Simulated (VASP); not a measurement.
# Ca (P6/mmm) in VASP: further runs

Ca is run at these levels: r2SCAN; tasks: single point.

Program: VASP 6.6.1. These are calculated values, not measurements. Logs are shortened: lines on timing, memory, paths and dates and some standing lists are left out, and cuts for length are marked.

## (1) The cell of the first run

Symmetry: P6/mmm, No. 191, hexagonal system. The conventional cell has a = 6.334 Å, b = 6.334 Å, c = 3.764 Å, α = 90.00°, β = 90.00°, γ = 120.00°. Within 4.9 Å of Ca (site symmetry 6/mmm) lie 14 Ca at 3.76 to 4.11 Å. Within 4.8 Å of Ca (site symmetry -6m2) lie 11 Ca at 3.66 to 4.11 Å.

This isn't the form of Ca at room conditions, which is fcc.

## (2) Single point, r2SCAN

The input, POSCAR:

```
Ca
1.0
    6.3343855663      0.0000000000      0.0000000000
   -3.1671927832      5.4857388178      0.0000000000
    0.0000000000      0.0000000000      3.7644238682
Ca
3
Direct
    0.0000000000      0.0000000000      0.0000000000
    0.3333333333      0.6666666667      0.5000000000
    0.6666666667      0.3333333333      0.5000000000
```

The input, INCAR.step1:

```
SYSTEM = Ca
ALGO     = Normal         ! electronic algorithm
EDIFF    = 1E-5           ! SCF threshold, eV
ENCUT    = 550            ! plane-wave cutoff, eV
GGA      = PE             ! functional
GGA_COMPAT= .FALSE.      
ISMEAR   = -1             ! smearing method
LASPH    = .TRUE.         ! aspherical terms in the spheres
LCHARG   = .FALSE.        ! write CHGCAR
LREAL    = .FALSE.        ! projectors in reciprocal space
LWAVE    = .TRUE.         ! write WAVECAR
NBANDS   = 22             ! bands
NELM     = 120            ! most SCF steps
PREC     = Accurate       ! precision mode
SIGMA    = 0.1            ! smearing width, eV
```

The input, INCAR.step2:

```
SYSTEM = Ca
ALGO     = Normal         ! electronic algorithm
EDIFF    = 1E-6           ! SCF threshold, eV
ENCUT    = 550            ! plane-wave cutoff, eV
GGA_COMPAT= .FALSE.      
ISIF     = 2              ! what is computed and relaxed
ISMEAR   = -1             ! smearing method
ISTART   = 1            
LASPH    = .TRUE.         ! aspherical terms in the spheres
LCHARG   = .FALSE.        ! write CHGCAR
LMIXTAU  = .TRUE.       
LREAL    = .FALSE.        ! projectors in reciprocal space
LWAVE    = .FALSE.        ! write WAVECAR
METAGGA  = R2SCAN         ! meta-GGA
NBANDS   = 22             ! bands
NELM     = 120            ! most SCF steps
PREC     = Accurate       ! precision mode
SIGMA    = 0.1            ! smearing width, eV
```

The input, KPOINTS:

```
k-points
0
G
  6 6 8
  0 0 0
```

Potentials or basis: VASP PAW PBE potentials, release 64 (Ca_sv).

On the command line:

```bash
$ cat potpaw_PBE.64/Ca_sv/POTCAR > POTCAR
$ cp INCAR.step1 INCAR
$ mpirun -np 1 vasp_std > vasp.out
$ cp INCAR.step2 INCAR
$ mpirun -np 1 vasp_std > vasp.out
```

OUTCAR:

```text
SYSTEM = Ca
   EDIFF = 1E-6
   ENCUT = 550
   ISIF = 2
   ISMEAR = -1
   ISTART = 1
   LASPH = .TRUE.
   LREAL = .FALSE.
   METAGGA = R2SCAN
   NELM = 120
   PREC = Accurate

 ion  position               nearest neighbor table
   1  0.000  0.000  0.000-
   2  0.333  0.667  0.500-
   3  0.667  0.333  0.500-

  LATTYP: Found a hexagonal cell.
 ALAT       =     6.3343855663
 C/A-ratio  =     0.5942839805

  Lattice vectors:

 A1 = (   6.3343855663,   0.0000000000,   0.0000000000)
 A2 = (  -3.1671927832,   5.4857388178,   0.0000000000)
 A3 = (   0.0000000000,   0.0000000000,   3.7644238682)

Analysis of symmetry for initial positions (statically):
=====================================================================
 Subroutine PRICEL returns:
 Original cell was already a primitive cell.

 Routine SETGRP: Setting up the symmetry group for a
 hexagonal supercell.

 Subroutine GETGRP returns: Found 24 space group operations
 (whereof 24 operations were pure point group operations)
 out of a pool of 24 trial point group operations.

The static configuration has the point symmetry D_6h.

Analysis of symmetry for dynamics (positions and initial velocities):
=====================================================================
 Subroutine PRICEL returns:
 Original cell was already a primitive cell.

 Routine SETGRP: Setting up the symmetry group for a
 hexagonal supercell.

 Subroutine GETGRP returns: Found 24 space group operations
 (whereof 24 operations were pure point group operations)
 out of a pool of 24 trial point group operations.

The dynamic configuration has the point symmetry D_6h.

 Subroutine INISYM returns: Found 24 space group operations
 (whereof 24 operations are pure point group operations),
 and found     1 'primitive' translations

----------------------------------------------------------------------------------------

                                     Primitive cell

  volume of cell :     130.8092

  direct lattice vectors                    reciprocal lattice vectors
     6.334385566  0.000000000  0.000000000     0.157868508  0.091145426  0.000000000
    -3.167192783  5.485738818  0.000000000     0.000000000  0.182290851  0.000000000
     0.000000000  0.000000000  3.764423868     0.000000000  0.000000000  0.265644899

  length of vectors
     6.334385566  6.334385566  3.764423868     0.182290851  0.182290851  0.265644899

  position of ions in fractional coordinates (direct lattice)
     0.000000000  0.000000000  0.000000000
     0.333333333  0.666666667  0.500000000
     0.666666667  0.333333333  0.500000000

  ion indices of the primitive-cell ions
   primitive index   ion index
                 1           1
                 2           2
                 3           3

----------------------------------------------------------------------------------------

 KPOINTS: k-points

Automatic generation of k-mesh.
 Grid dimensions read from file:
 generate k-points for:    6    6    8

 Generating k-lattice:

  Cartesian coordinates                     Fractional coordinates (reciprocal lattice)
     0.026311418  0.015190904  0.000000000     0.166666667  0.000000000  0.000000000
     0.000000000  0.030381809  0.000000000     0.000000000  0.166666667  0.000000000
     0.000000000  0.000000000  0.033205612     0.000000000  0.000000000  0.125000000

  Length of vectors
     0.030381809  0.030381809  0.033205612

  Shift w.r.t. Gamma in fractional coordinates (k-lattice)
     0.000000000  0.000000000  0.000000000

 Subroutine IBZKPT returns following result:
 ===========================================

 Found     35 irreducible k-points:

 Following reciprocal coordinates:
            Coordinates               Weight
  0.000000  0.000000  0.000000      1.000000
  0.166667  0.000000  0.000000      6.000000
  0.333333  0.000000  0.000000      6.000000
  0.500000  0.000000  0.000000      3.000000
  0.166667  0.166667  0.000000      6.000000
  0.333333  0.166667  0.000000     12.000000
[... 16 lines left out ...]
  0.166667  0.000000  0.375000     12.000000
  0.333333  0.000000  0.375000     12.000000
 [... further k-points ...]
   k-points           NKPTS =     35   k-points in BZ     NKDIM =     35   number of bands    NBANDS=     22
   number of dos      NEDOS =    301   number of ions     NIONS =      3
   total plane-waves  NPLWV =  69120
   dimension x,y,z NGX =    48 NGY =   48 NGZ =   30
   dimension x,y,z NGXF=    96 NGYF=   96 NGZF=   60
   ions per type =               3
   NGX,Y,Z   is equivalent  to a cutoff of  12.60, 12.60, 13.25 a.u.
   NGXF,Y,Z  is equivalent  to a cutoff of  25.20, 25.20, 26.50 a.u.
 SYSTEM =  Ca
   PREC   = accura    normal or accurate (medium, high low for compatibility)
   ISTART =      1    job   : 0-new  1-cont  2-samecut
   ICHARG =      0    charge: 1-file 2-atom 10-const
   ISPIN  =      1    spin polarized calculation?
   LNONCOLLINEAR =      F non collinear calculations
   LSORBIT =      F    spin-orbit coupling
   LASPH  =      T    aspherical Exc in radial PAW
   ENCUT  =  550.0 eV  40.42 Ry    6.36 a.u.  12.11 12.11  7.20*2*pi/ulx,y,z
   NELM   =    120;   NELMIN=  2; NELMDL=  0     # of ELM steps
   EDIFF  = 0.1E-05   stopping-criterion for ELM
   LREAL  =      F    real-space projection
   EDIFFG = 0.1E-04   stopping-criterion for IOM
   NSW    =      0    number of steps for IOM
   IBRION =     -1    ionic relax: 0-MD 1-quasi-New 2-CG
   NFREE  =      0    steps in history (QN), initial steepest desc. (CG)
   ISIF   =      2    stress and relaxation
   ISYM   =      2    0-nonsym 1-usesym 2-fastsym
   POTIM  = 0.5000    time-step for ionic-motion
   TEBEG  =    0.0;   TEEND  =   0.0 temperature during run
   PSTRESS=    0.0 pullay stress
   NELECT =      30.0000    total number of electrons
   NUPDOWN=      -1.0000    fix difference up-down
   EMIN   =  10.00;   EMAX   =-10.00  energy-range for DOS
   EFERMI =   0.00;   METHOD = LEGACY
   ISMEAR =    -1;   SIGMA  =   0.10  broadening in eV -4-tet -1-fermi 0-gaus
   EFERMI_NEDOS =   21; number of points for ismear=-14 and -15
   IALGO  =     38    algorithm
   IMIX   =      4    mixing-type and parameters
     AMIX     =   0.40;   BMIX     =  1.00
     AMIX_MAG =   1.60;   BMIX_MAG =  1.00
  volume/ion in A,a.u.               =      43.60       294.25
  Fermi-wavevector in a.u.,A,eV,Ry     =   1.002080  1.893657 13.662494  1.004165
  Thomas-Fermi vector in A             =   2.134544
   LORBIT       =      0    0 simple, 1 ext, 2 COOP (PROOUT), +10 PAW based schemes
   METAGGA = R2SCAN    functional components
   LHFCALC =     F    Hartree Fock is set to
   AEXX    =    0.0000 exact exchange contribution
   IVDW    =     0    specifies the selected vdW correction
   LEPSILON=     F    determine dielectric tensor
   LRPA    =     F    only Hartree local field effects (RPA)
 non-spin polarized calculation
  energy-cutoff  :      550.00
  volume of cell :      130.81
 maximum number of plane-waves:      3856
   NGX = 25   NGY = 25   NGZ = 15

 number of electron      29.9999999 magnetization

 Free energy of the ion-electron system (eV)
  ---------------------------------------------------
  ext. energy  EPLUGINS =         0.00000000
  ---------------------------------------------------
  free energy    TOTEN  =       -21.00870241 eV

  energy without entropy =      -20.87581997  energy(sigma->0) =      -20.94226119

 E-fermi :   1.8842     XC(G=0):  -8.1095

 val. band max:        1.8529843900   @ k =   0.1667   0.0000   0.1250
 cond. band min:       1.8924730236   @ k =   0.3333   0.0000   0.5000
 fundamental gap:      0.0394886336
 Fermi energy:         1.8841871874

 k-point     1 :       0.0000    0.0000    0.0000
  band No.  band energies     occupation
      1     -42.0397      2.00000
      2     -42.0227      2.00000
      3     -41.9275      2.00000
      4     -22.1850      2.00000
      5     -22.1850      2.00000
      6     -22.0996      2.00000
[... 14 lines left out ...]
     21       4.7852      0.00000
     22       4.7852      0.00000

 k-point     2 :       0.1667    0.0000    0.0000
  band No.  band energies     occupation
      1     -42.0386      2.00000
      2     -42.0237      2.00000
      3     -41.9275      2.00000
      4     -22.1895      2.00000
      5     -22.1824      2.00000
      6     -22.0982      2.00000
[... 14 lines left out ...]
     21       4.5839      0.00000
     22       4.8991      0.00000

 k-point     3 :       0.3333    0.0000    0.0000
  band No.  band energies     occupation
      1     -42.0360      2.00000
      2     -42.0262      2.00000
      3     -41.9276      2.00000
      4     -22.1973      2.00000
      5     -22.1718      2.00000
      6     -22.1046      2.00000
[... 14 lines left out ...]
     21       4.0843      0.00000
     22       4.8548      0.00000

 k-point     4 :       0.5000    0.0000    0.0000
  band No.  band energies     occupation
      1     -42.0339      2.00000
      2     -42.0283      2.00000
      3     -41.9277      2.00000
      4     -22.2007      2.00000
      5     -22.1611      2.00000
      6     -22.1154      2.00000
[... 14 lines left out ...]
     21       3.9506      0.00000
     22       4.7936      0.00000

 k-point     5 :       0.1667    0.1667    0.0000
  band No.  band energies     occupation
      1     -42.0367      2.00000
      2     -42.0255      2.00000
      3     -41.9276      2.00000
      4     -22.1942      2.00000
      5     -22.1763      2.00000
      6     -22.1027      2.00000
[... 417 lines left out ...]
 k-point    22 :       0.0000    0.0000    0.3750
  band No.  band energies     occupation
      1     -42.0329      2.00000
      2     -42.0163      2.00000
      3     -41.9210      2.00000
      4     -22.1805      2.00000
      5     -22.1740      2.00000
      6     -22.1740      2.00000
[... 14 lines left out ...]
     21       4.2628      0.00000
     22       4.2628      0.00000

 k-point    23 :       0.1667    0.0000    0.3750
  band No.  band energies     occupation
      1     -42.0319      2.00000
      2     -42.0173      2.00000
      3     -41.9210      2.00000
      4     -22.1799      2.00000
      5     -22.1763      2.00000
      6     -22.1699      2.00000
[... 14 lines left out ...]
     21       4.2112      0.00000
     22       4.2676      0.00000

 k-point    24 :       0.3333    0.0000    0.3750
  band No.  band energies     occupation
      1     -42.0294      2.00000
      2     -42.0198      2.00000
      3     -41.9211      2.00000
      4     -22.1808      2.00000
      5     -22.1777      2.00000
      6     -22.1627      2.00000
[... 14 lines left out ...]
     21       4.1830      0.00000
     22       4.1933      0.00000

 [... further k-points ...]
[... 5 lines left out ...]
  --------------------------------------------------------------------------------------
  -------------------------------------------------------------------------------------
  Total        0.0509728      0.0509728      0.0711271     -0.0000000     -0.0000000      0.0000000
  in kB        0.6243257      0.6243257      0.8711793     -0.0000000     -0.0000000      0.0000000
  external PRESSURE =       0.7066102 kB  Pullay stress =       0.0000000 kB

 VOLUME and BASIS-vectors are now :
 -----------------------------------------------------------------------------
  energy-cutoff  :      550.00
  volume of cell :      130.81
      direct lattice vectors                 reciprocal lattice vectors
     6.334385566  0.000000000  0.000000000     0.157868508  0.091145426  0.000000000
    -3.167192783  5.485738818  0.000000000     0.000000000  0.182290851  0.000000000
     0.000000000  0.000000000  3.764423868     0.000000000  0.000000000  0.265644899

 POSITION                                       TOTAL-FORCE (eV/Angst)
 -----------------------------------------------------------------------------------
      0.00000      0.00000      0.00000         0.000000      0.000000      0.000000
     -0.00000      3.65716      1.88221        -0.000000      0.000000      0.000000
      3.16719      1.82858      1.88221         0.000000     -0.000000      0.000000
 -----------------------------------------------------------------------------------
    total drift:                               -0.000000      0.000000     -0.000000

  FREE ENERGIE OF THE ION-ELECTRON SYSTEM (eV)
  ---------------------------------------------------
  free  energy   TOTEN  =       -21.0087024055 eV

  energy  without entropy=      -20.8758199697  energy(sigma->0) =      -20.94226119
```

It took 10 min on 1 thread of Oxide Virtual Turin-like, shared host; peak memory 0.28 GiB.

Results:

| Quantity | Value |
| --- | --- |
| Free energy | -21.0087 eV |
| Pressure | 0.1 GPa |
| Band gap on the k mesh | zero (bands 15 and 16 overlap by 0.59 eV) |

Caveat: the PAW data sets were made with another functional, which shifts forces and pressure a little.

## (3) Single point, r2SCAN (38.37 Å³/atom)

This run uses another cell than the first one, of 38.37 Å³/atom.

The input, POSCAR:

```
Ca
1.0
    6.0701401570      0.0000000000      0.0000000000
   -3.0350700785      5.2568955805      0.0000000000
    0.0000000000      0.0000000000      3.6073870545
Ca
3
Direct
    0.0000000000      0.0000000000      0.0000000000
    0.3333333333      0.6666666667      0.5000000000
    0.6666666667      0.3333333333      0.5000000000
```

The input, INCAR.step1:

```
  ALGO = Normal
  EDIFF = 1E-5
  ENCUT = 550
  GGA = PE
  GGA_COMPAT = False
  ISMEAR = -1
  LASPH = True
  LCHARG = False
  LREAL = False
  LWAVE = True
  NBANDS = 22
  NELM = 120
  PREC = Accurate
  SIGMA = 0.1
```

The input, INCAR.step2:

```
  ALGO = Normal
  EDIFF = 1E-6
  ENCUT = 550
  GGA_COMPAT = False
  ISIF = 2
  ISMEAR = -1
  ISTART = 1
  LASPH = True
  LCHARG = False
  LMIXTAU = True
  LREAL = False
  LWAVE = False
  METAGGA = R2SCAN
  NBANDS = 22
  NELM = 120
  PREC = Accurate
  SIGMA = 0.1
```

The input, KPOINTS:

```
k-points
0
Gamma
  7 7 10
```

Potentials or basis: VASP PAW PBE potentials, release 64 (Ca_sv).

On the command line:

```bash
$ cat potpaw_PBE.64/Ca_sv/POTCAR > POTCAR
$ cp INCAR.step1 INCAR
$ mpirun -np 1 vasp_std > vasp.out
$ cp INCAR.step2 INCAR
$ mpirun -np 1 vasp_std > vasp.out
```

Wall time 13 min (1 thread of Oxide Virtual Turin-like, shared host); peak memory 0.28 GiB.

The run converged. Its results:

```yaml
Free_energy: -20.8770 eV
Pressure: 2.8 GPa
Band_gap_on_the_k_mesh: zero (bands 15 and 16 overlap by 0.33 eV)
```

Stress tensor (GPa, compression positive):
```
2.90 0.00 0.00
0.00 2.90 0.00
0.00 0.00 2.64
```

Levels at points of the mesh, in eV from the Fermi level:
```
           k point  band 11  band 12  band 13  band 14  band 15  band 16  band 17  band 18  band 19  band 20
(0.00, 0.00, 0.00)   -23.58   -23.57    -4.47     0.12     0.12     0.20     0.20     0.25     1.12     2.49
(0.00, 0.00, 0.50)   -23.59   -23.59    -1.51    -1.27     0.23     0.23     0.42     0.42     2.13     2.13
```

Caveat: the PAW data sets were made with another functional, which shifts forces and pressure a little.

## (4) Single point, r2SCAN (40.11 Å³/atom)

This run uses another cell than the first one, of 40.11 Å³/atom.

The input, POSCAR:

```
Ca
1.0
    6.1607526228      0.0000000000      0.0000000000
   -3.0803763114      5.3353682778      0.0000000000
    0.0000000000      0.0000000000      3.6612365914
Ca
3
Direct
    0.0000000000      0.0000000000      0.0000000000
    0.3333333333      0.6666666667      0.5000000000
    0.6666666667      0.3333333333      0.5000000000
```

The input, INCAR.step1:

```
SYSTEM = Ca
PREC = Accurate
ENCUT = 550
ISMEAR = -1
SIGMA = 0.1
LREAL = .False.
LASPH = .True.
NELM = 120
NBANDS = 22
GGA = PE
ALGO = Normal
EDIFF = 1E-5
LWAVE = .True.
LCHARG = .False.
GGA_COMPAT = .False.
```

The input, INCAR.step2:

```
SYSTEM = Ca
PREC = Accurate
ENCUT = 550
EDIFF = 1E-6
ISMEAR = -1
SIGMA = 0.1
LREAL = .False.
LASPH = .True.
NELM = 120
ALGO = Normal
ISIF = 2
LWAVE = .False.
LCHARG = .True.
METAGGA = R2SCAN
LMIXTAU = .True.
LELF = .True.
LVHAR = .True.
NBANDS = 22
ISTART = 1
GGA_COMPAT = .False.
```

The input, KPOINTS:

```
regular mesh
0
Gamma
  7 7 10
  0 0 0
```

On the command line:

```bash
$ cat potpaw_PBE.64/Ca_sv/POTCAR > POTCAR
$ cp INCAR.step1 INCAR
$ mpirun -np 1 vasp_std > vasp.out
$ cp INCAR.step2 INCAR
$ mpirun -np 1 vasp_std > vasp.out
```

Wall time 12 min (1 thread of Oxide Virtual Turin-like, shared host); peak memory 0.28 GiB.

The run converged. Its results:

| Property | Result |
| --- | --- |
| Free energy | -20.9524 eV |
| Pressure | 1.7 GPa |
| Band gap on the k mesh | zero (bands 15 and 16 overlap by 0.42 eV) |

Stress tensor (GPa, compression positive):
```
1.78 0.00 0.00
0.00 1.78 0.00
0.00 0.00 1.68
```

Levels at points of the mesh, in eV from the Fermi level:
| k point | band 13 | band 14 | band 15 | band 16 | band 17 | band 18 |
| --- | --- | --- | --- | --- | --- | --- |
| (0.00, 0.00, 0.00) | -4.39 | 0.12 | 0.12 | 0.18 | 0.18 | 0.26 |
| (0.00, 0.00, 0.50) | -1.52 | -1.28 | 0.29 | 0.29 | 0.46 | 0.46 |

Caveat: the PAW data sets were made with another functional, which shifts forces and pressure a little.

## (5) Single point, r2SCAN (41.86 Å³/atom)

This run uses another cell than the first one, of 41.86 Å³/atom.

The input, POSCAR:

```
Ca
1.0
    6.2487752669      0.0000000000      0.0000000000
   -3.1243876334      5.4115981236      0.0000000000
    0.0000000000      0.0000000000      3.7135470387
Ca
3
Direct
    0.0000000000      0.0000000000      0.0000000000
    0.3333333333      0.6666666667      0.5000000000
    0.6666666667      0.3333333333      0.5000000000
```

The input, INCAR.step1:

```
SYSTEM = Ca
ALGO = Normal ; EDIFF = 1E-5
ENCUT = 550 ; GGA = PE
GGA_COMPAT = .False. ; ISMEAR = -1
LASPH = .True. ; LCHARG = .False.
LREAL = .False. ; LWAVE = .True.
NBANDS = 22 ; NELM = 120
PREC = Accurate ; SIGMA = 0.1
```

The input, INCAR.step2:

```
SYSTEM = Ca
ALGO = Normal ; EDIFF = 1E-6
ENCUT = 550 ; GGA_COMPAT = .False.
ISIF = 2 ; ISMEAR = -1
ISTART = 1 ; LASPH = .True.
LCHARG = .False. ; LMIXTAU = .True.
LREAL = .False. ; LWAVE = .False.
METAGGA = R2SCAN ; NBANDS = 22
NELM = 120 ; PREC = Accurate
SIGMA = 0.1
```

The input, KPOINTS:

```
k-points
0
Gamma
  7 7 10
  0 0 0
```

On the command line:

```bash
$ cat potpaw_PBE.64/Ca_sv/POTCAR > POTCAR
$ cp INCAR.step1 INCAR
$ mpirun -np 1 vasp_std > vasp.out
$ cp INCAR.step2 INCAR
$ mpirun -np 1 vasp_std > vasp.out
```

It took 12 min on 1 thread of Oxide Virtual Turin-like, shared host; peak memory 0.29 GiB.

It converged, with:

| Property | Result |
| --- | --- |
| Free energy | -20.9955 eV |
| Pressure | 0.8 GPa |
| Band gap on the k mesh | zero (bands 15 and 16 overlap by 0.50 eV) |

Levels at points of the mesh, in eV from the Fermi level:
| k point | band 13 | band 14 | band 15 | band 16 | band 17 | band 18 |
| --- | --- | --- | --- | --- | --- | --- |
| (0.00, 0.00, 0.00) | -4.32 | 0.12 | 0.12 | 0.17 | 0.17 | 0.27 |
| (0.00, 0.00, 0.50) | -1.52 | -1.28 | 0.33 | 0.33 | 0.49 | 0.49 |

Caveat: the PAW data sets were made with another functional, which shifts forces and pressure a little.

(Continued in part 2 of 2.)

The gap in the log of VASP goes by the Fermi energy; the results here count the filled bands.